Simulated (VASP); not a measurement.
# InAs (Fm-3m) in VASP: further runs

The runs below take InAs through elastic constants, with PBE, PBEsol.

All numbers are computed with VASP 6.6.1; they aren't measurements. Logs are shortened: lines on timing, memory, paths and dates and some standing lists are left out, and cuts for length are marked.

**1. The cell of the first run**

It takes space group Fm-3m (No. 225, cubic). Conventional cell: a = 5.755 Å, b = 5.755 Å, c = 5.755 Å, α = 90.00°, β = 90.00°, γ = 90.00°. In (site symmetry m-3m) has 6 As at 2.88 Å within 3.8 Å. As (site symmetry m-3m) has 6 In at 2.88 Å within 3.8 Å.

**2. Elastic constants, PBE**

The input, INCAR:

```
SYSTEM = InAs
PREC = Accurate ; ENCUT = 600
EDIFF = 1E-8 ; ISMEAR = -1
SIGMA = 0.05 ; LREAL = .False.
LASPH = .True. ; NELM = 80
ALGO = Normal ; ISIF = 3
LWAVE = .False. ; LCHARG = .False.
GGA = PE ; NBANDS = 16
IBRION = 6 ; NFREE = 2
POTIM = 0.015 ; NSW = 1
```

The input, KPOINTS:

```
regular mesh
0
Gamma
  6 6 6
  0 0 0
```

The input, POSCAR:

```
InAs
1.0
    0.0000000000      2.8773040000      2.8773040000
    2.8773040000      0.0000000000      2.8773040000
    2.8773040000      2.8773040000      0.0000000000
In As
1 1
Direct
    0.5000000000      0.5000000000      0.5000000000
    0.0000000000      0.0000000000      0.0000000000
```

Potentials or basis: VASP PAW PBE potentials, release 64 (In_d, As).

Command:

```sh
cat potpaw_PBE.64/In_d/POTCAR potpaw_PBE.64/As/POTCAR > POTCAR
mpirun -np 1 vasp_std > vasp.out
```

OUTCAR:

```text
SYSTEM = InAs
   PREC = Accurate
   ENCUT = 600
   EDIFF = 1E-8
   ISMEAR = -1
   LREAL = .False.
   LASPH = .True.
   NELM = 80
   ISIF = 3
   GGA = PE
   IBRION = 6
   NFREE = 2
   POTIM = 0.015
   NSW = 1

 ion  position               nearest neighbor table
   1  0.500  0.500  0.500-   2 2.88   2 2.88   2 2.88   2 2.88   2 2.88   2 2.88
   2  0.000  0.000  0.000-   1 2.88   1 2.88   1 2.88   1 2.88   1 2.88   1 2.88

  LATTYP: Found a face centered cubic cell.
 ALAT       =     5.7546080000

  Lattice vectors:

 A1 = (   0.0000000000,   2.8773040000,   2.8773040000)
 A2 = (   2.8773040000,   0.0000000000,   2.8773040000)
 A3 = (   2.8773040000,   2.8773040000,   0.0000000000)

Analysis of symmetry for initial positions (statically):
=====================================================================
 Subroutine PRICEL returns:
 Original cell was already a primitive cell.

 Routine SETGRP: Setting up the symmetry group for a
 face centered cubic supercell.

 Subroutine GETGRP returns: Found 48 space group operations
 (whereof 48 operations were pure point group operations)
 out of a pool of 48 trial point group operations.

The static configuration has the point symmetry O_h .

Analysis of symmetry for dynamics (positions and initial velocities):
=====================================================================
 Subroutine PRICEL returns:
 Original cell was already a primitive cell.

 Routine SETGRP: Setting up the symmetry group for a
 face centered cubic supercell.

 Subroutine GETGRP returns: Found 48 space group operations
 (whereof 48 operations were pure point group operations)
 out of a pool of 48 trial point group operations.

The dynamic configuration has the point symmetry O_h .

 Subroutine INISYM returns: Found 48 space group operations
 (whereof 48 operations are pure point group operations),
 and found     1 'primitive' translations

----------------------------------------------------------------------------------------

                                     Primitive cell

  volume of cell :      47.6417

  direct lattice vectors                    reciprocal lattice vectors
     0.000000000  2.877304000  2.877304000    -0.173773783  0.173773783  0.173773783
     2.877304000  0.000000000  2.877304000     0.173773783 -0.173773783  0.173773783
     2.877304000  2.877304000  0.000000000     0.173773783  0.173773783 -0.173773783

  length of vectors
     4.069122340  4.069122340  4.069122340     0.300985021  0.300985021  0.300985021

  position of ions in fractional coordinates (direct lattice)
     0.500000000  0.500000000  0.500000000
     0.000000000  0.000000000  0.000000000

  ion indices of the primitive-cell ions
   primitive index   ion index
                 1           1
                 2           2

----------------------------------------------------------------------------------------

 KPOINTS: regular mesh

Automatic generation of k-mesh.
 Grid dimensions read from file:
 generate k-points for:    6    6    6

 Generating k-lattice:

  Cartesian coordinates                     Fractional coordinates (reciprocal lattice)
    -0.028962297  0.028962297  0.028962297     0.166666667  0.000000000  0.000000000
     0.028962297 -0.028962297  0.028962297     0.000000000  0.166666667  0.000000000
     0.028962297  0.028962297 -0.028962297     0.000000000  0.000000000  0.166666667

  Length of vectors
     0.050164170  0.050164170  0.050164170

  Shift w.r.t. Gamma in fractional coordinates (k-lattice)
     0.000000000  0.000000000  0.000000000

 Subroutine IBZKPT returns following result:
 ===========================================

 Found     16 irreducible k-points:

 Following reciprocal coordinates:
            Coordinates               Weight
  0.000000  0.000000  0.000000      1.000000
  0.166667  0.000000  0.000000      8.000000
  0.333333  0.000000  0.000000      8.000000
  0.500000  0.000000  0.000000      4.000000
  0.166667  0.166667  0.000000      6.000000
  0.333333  0.166667  0.000000     24.000000
[... 8 lines left out ...]
 -0.333333  0.333333  0.166667     24.000000
 -0.333333  0.500000  0.166667     12.000000
[... 25 lines left out ...]
   ISYM   =      2    0-nonsym 1-usesym 2-fastsym
   POTIM  = 0.0150    time-step for ionic-motion
   TEBEG  =    0.0;   TEEND  =   0.0 temperature during run
   PSTRESS=    0.0 pullay stress
   NELECT =      18.0000    total number of electrons
   NUPDOWN=      -1.0000    fix difference up-down
   EMIN   =  10.00;   EMAX   =-10.00  energy-range for DOS
   EFERMI =   0.00;   METHOD = LEGACY
   ISMEAR =    -1;   SIGMA  =   0.05  broadening in eV -4-tet -1-fermi 0-gaus
   EFERMI_NEDOS =   21; number of points for ismear=-14 and -15
   IALGO  =     38    algorithm
   IMIX   =      4    mixing-type and parameters
     AMIX     =   0.40;   BMIX     =  1.00
     AMIX_MAG =   1.60;   BMIX_MAG =  1.00
  volume/ion in A,a.u.               =      23.82       160.75
  Fermi-wavevector in a.u.,A,eV,Ry     =   1.183505  2.236499 19.057448  1.400683
  Thomas-Fermi vector in A             =   2.319738
   LORBIT       =      0    0 simple, 1 ext, 2 COOP (PROOUT), +10 PAW based schemes
   GGA     = PE    functional components
   LHFCALC =     F    Hartree Fock is set to
   AEXX    =    0.0000 exact exchange contribution
   IVDW    =     0    specifies the selected vdW correction
   LEPSILON=     F    determine dielectric tensor
   LRPA    =     F    only Hartree local field effects (RPA)
 finite differences with symmetry
 non-spin polarized calculation
  energy-cutoff  :      600.00
  volume of cell :       47.64
 maximum number of plane-waves:      1639
 NGX is ok and might be reduce to    36
   NGX = 17   NGY = 17   NGZ = 17

--------------------------------------- Ionic step        1  -------------------------------------------

 number of electron      18.0000003 magnetization

 Free energy of the ion-electron system (eV)
  ---------------------------------------------------
  ext. energy  EPLUGINS =         0.00000000
  ---------------------------------------------------
  free energy    TOTEN  =        -7.35146968 eV

  energy without entropy =       -7.33821403  energy(sigma->0) =       -7.34484186

------------------------ aborting loop because EDIFF is reached ----------------------------------------

  FORCE on cell =-STRESS in cart. coord.  units (eV):
  Direction    XX          YY          ZZ          XY          YZ          ZX
  --------------------------------------------------------------------------------------
  -------------------------------------------------------------------------------------
  Total        0.0092683      0.0092683      0.0092683     -0.0000000      0.0000000     -0.0000000
  in kB        0.3116891      0.3116891      0.3116891     -0.0000000      0.0000000     -0.0000000
  external PRESSURE =       0.3116891 kB  Pullay stress =       0.0000000 kB
[... 89 lines left out ...]
  FREE ENERGIE OF THE ION-ELECTRON SYSTEM (eV)
  ---------------------------------------------------
  free  energy   TOTEN  =        -7.3466816899 eV

  energy  without entropy=       -7.3337719913  energy(sigma->0) =       -7.34022684

[... ionic steps 4 to 14 ...]

--------------------------------------- Ionic step       15  -------------------------------------------

 number of electron      18.0000001 magnetization

------------------------ aborting loop because EDIFF is reached ----------------------------------------
[... 67 lines left out ...]
--------------------------------------- Ionic step       17  -------------------------------------------

 number of electron      18.0000003 magnetization

 Free energy of the ion-electron system (eV)
  ---------------------------------------------------
  ext. energy  EPLUGINS =         0.00000000
  ---------------------------------------------------
  free energy    TOTEN  =        -7.35122927 eV

  energy without entropy =       -7.33796867  energy(sigma->0) =       -7.34459897

 E-fermi :   5.9608     XC(G=0): -10.0937

 val. band max:        5.9572631460   @ k =   0.3333   0.0000   0.0000
 cond. band min:       6.1077611525   @ k =   0.5000   0.0000   0.0000
 fundamental gap:      0.1504980065
 Fermi energy:         5.9608115006

 k-point     1 :       0.0000    0.0000    0.0000
  band No.  band energies     occupation
      1      -8.3915      2.00000
      2      -8.3914      2.00000
      3      -8.3714      2.00000
      4      -8.3714      2.00000
      5      -8.3714      2.00000
      6      -6.1699      2.00000
[... 433 lines left out ...]
      3      -8.3646      2.00000
      4      -8.3324      2.00000
      5      -8.3111      2.00000
      6      -3.8790      2.00000
[... 8 lines left out ...]
     15      16.3612      0.00000
     16      17.9407      0.00000

 [... further k-points ...]
[... 5 lines left out ...]
  --------------------------------------------------------------------------------------
  -------------------------------------------------------------------------------------
  Total        0.0153159      0.0084131      0.0084131      0.0000000      0.0000000      0.0000000
  in kB        0.5150699      0.2829297      0.2829297      0.0000000      0.0000000      0.0000000
  external PRESSURE =       0.3603098 kB  Pullay stress =       0.0000000 kB
[... 17 lines left out ...]
  FREE ENERGIE OF THE ION-ELECTRON SYSTEM (eV)
  ---------------------------------------------------
  free  energy   TOTEN  =        -7.3512292748 eV

  energy  without entropy=       -7.3379686726  energy(sigma->0) =       -7.34459897

 INTERNAL STRAIN TENSORS FROM STRAINED CELLS
 ============================================

 INTERNAL STRAIN TENSOR FOR ION    1 for displacements in x,y,z  (eV/Angst):
          X           Y           Z          XY          YZ          ZX
  --------------------------------------------------------------------------------
  x    -0.00000    -0.00000    -0.00000     0.00000     0.00000    -0.00000
  y     0.00000    -0.00000     0.00000     0.00000     0.00000     0.00000
  z     0.00000     0.00000    -0.00000     0.00000    -0.00000     0.00000

 INTERNAL STRAIN TENSORS FROM DISPLACED ATOMS
 ============================================

 INTERNAL STRAIN TENSOR FOR ION    1 for displacements in x,y,z  (eV/Angst):
          X           Y           Z          XY          YZ          ZX
  --------------------------------------------------------------------------------
  x     0.00000     0.00000     0.00000     0.00000     0.00000     0.00000
  y     0.00000     0.00000     0.00000     0.00000     0.00000     0.00000
  z     0.00000     0.00000     0.00000     0.00000     0.00000     0.00000

 INTERNAL STRAIN TENSOR FOR ION    2 for displacements in x,y,z  (eV/Angst):
          X           Y           Z          XY          YZ          ZX
  --------------------------------------------------------------------------------
  x     0.00000     0.00000     0.00000     0.00000     0.00000     0.00000
  y     0.00000     0.00000     0.00000     0.00000     0.00000     0.00000
  z     0.00000     0.00000     0.00000     0.00000     0.00000     0.00000

 Eigenvectors and eigenvalues of the dynamical matrix
 ----------------------------------------------------

   1 f  =    3.398221 THz    21.351651 2PiTHz  113.352446 cm-1    14.053906 meV
             X         Y         Z           dx          dy          dz
      2.877304  2.877304  2.877304     0.000000    0.629335    0.000000
      0.000000  0.000000  0.000000     0.000000   -0.777134    0.000000
[... 21 lines left out ...]
   6 f/i=    0.004171 THz     0.026207 2PiTHz    0.139128 cm-1     0.017250 meV
             X         Y         Z           dx          dy          dz
      2.877304  2.877304  2.877304     0.000000    0.000000    0.777134
      0.000000  0.000000  0.000000     0.000000    0.000000    0.629335

--------------------------------------------------------------------------------------------------------

 ELASTIC MODULI CONTR FROM IONIC RELAXATION (kBar)
 Direction    XX          YY          ZZ          XY          YZ          ZX
 --------------------------------------------------------------------------------
 XX           0.0000      0.0000      0.0000      0.0000      0.0000      0.0000
 YY           0.0000      0.0000      0.0000      0.0000      0.0000      0.0000
 ZZ           0.0000      0.0000      0.0000      0.0000      0.0000      0.0000
 XY           0.0000      0.0000      0.0000      0.0000      0.0000      0.0000
 YZ           0.0000      0.0000      0.0000      0.0000      0.0000      0.0000
 ZX           0.0000      0.0000      0.0000      0.0000      0.0000      0.0000
 --------------------------------------------------------------------------------

 TOTAL ELASTIC MODULI (kBar)
 Direction    XX          YY          ZZ          XY          YZ          ZX
 --------------------------------------------------------------------------------
 XX        1293.3626    290.6824    290.6824      0.0000     -0.0000     -0.0000
 YY         290.6824   1293.3626    290.6824     -0.0000     -0.0000     -0.0000
 ZZ         290.6824    290.6824   1293.3626      0.0000      0.0000      0.0000
 XY           0.0000     -0.0000      0.0000     20.7744      0.0000      0.0000
 YZ          -0.0000     -0.0000      0.0000      0.0000     20.7744      0.0000
 ZX          -0.0000     -0.0000      0.0000      0.0000      0.0000     20.7744
 --------------------------------------------------------------------------------
```

Wall time 4.6 min (1 thread of Intel Xeon 6975P-C (Granite Rapids), shared host); peak memory 0.26 GiB.

Results:

| Item | Value |
| --- | --- |
| Elastic constants C11, C12, C44 | 129, 29, 2 GPa |
| Voigt bulk modulus | 63 GPa |
| Highest phonon frequency at Γ, LO-TO splitting left out | 113 cm⁻¹ |

Phonon frequencies in cm⁻¹ (negative: imaginary):
```csv
q point,frequencies
"(0.000, 0.000, 0.000)",0 0 0 113 113 113
```

Elastic tensor in Voigt notation (GPa, in the Cartesian axes of the cell as first typed):
```
129  29  29   0   0   0
 29 129  29   0   0   0
 29  29 129   0   0   0
  0   0   0   2   0   0
  0   0   0   0   2   0
  0   0   0   0   0   2
```

Clamped-ion elastic tensor (GPa):
```
129  29  29   0   0   0
 29 129  29   0   0   0
 29  29 129   0   0   0
  0   0   0   2   0   0
  0   0   0   0   2   0
  0   0   0   0   0   2
```

On the elastic constants: the cell is under a pressure of 0.03 GPa, the mean of the first three numbers on OUTCAR's first "in kB" line. With IBRION = 6, VASP's tables follow a convention in which the nine constants of the upper-left block (C11, C12, …, C33) lack the cell's pressure, while stability, moduli and sound speeds follow from the slopes of stress against strain, which include it. So 0.03 GPa was added to those nine, and the others, such as C44, are unchanged. The table in the OUTCAR excerpt is as VASP printed it.

Caveat: spin-orbit coupling is left out, which moves the levels of the heavy elements.

**3. Elastic constants, PBEsol**

The input, INCAR:

```
PREC = Accurate
ENCUT = 600
EDIFF = 1E-8
ISMEAR = -1
SIGMA = 0.05
LREAL = False
LASPH = True
NELM = 60
ALGO = Normal
ISIF = 3
LWAVE = False
LCHARG = False
GGA = PS
IBRION = 6
NFREE = 2
POTIM = 0.015
NSW = 1
```

The input, KPOINTS:

```
regular mesh
0
Gamma
  6 6 6
```

POSCAR is that of step 2.

Potentials or basis: VASP PAW PBE potentials, release 64 (In_d, As).

Command:

```sh
cat potpaw_PBE.64/In_d/POTCAR potpaw_PBE.64/As/POTCAR > POTCAR
mpirun -np 1 vasp_std > vasp.out
```

It took 4.6 min on 1 thread of Intel Xeon 6975P-C (Granite Rapids), shared host; peak memory 0.26 GiB.

Results (log left out):

* Elastic constants C11, C12, C44: 118, 26, 3 GPa
* Voigt bulk modulus: 57 GPa
* Highest phonon frequency at Γ, LO-TO splitting left out: 107 cm⁻¹

Phonon frequencies in cm⁻¹ (negative: imaginary):
```csv
q point,frequencies
"(0.000, 0.000, 0.000)",0 0 0 107 107 107
```

Elastic tensor in Voigt notation (GPa, in the Cartesian axes of the cell as first typed):
```
118  26  26   0   0   0
 26 118  26   0   0   0
 26  26 118   0   0   0
  0   0   0   3   0   0
  0   0   0   0   3   0
  0   0   0   0   0   3
```

Clamped-ion elastic tensor (GPa):
```
118  26  26   0   0   0
 26 118  26   0   0   0
 26  26 118   0   0   0
  0   0   0   3   0   0
  0   0   0   0   3   0
  0   0   0   0   0   3
```

On the elastic constants: here the cell is under a tension of 3.2 GPa (a pressure of −3.2 GPa), so 3.2 GPa was taken from the nine constants of the upper-left block (C11, C12, …, C33). That makes C11 118 GPa in place of 121, and the Voigt bulk modulus 57 GPa in place of 60.

Caveat: the cell is under stress, which shifts elastic constants; the PAW data sets were made with another functional, which shifts forces and pressure a little; spin-orbit coupling is left out, which moves the levels of the heavy elements.
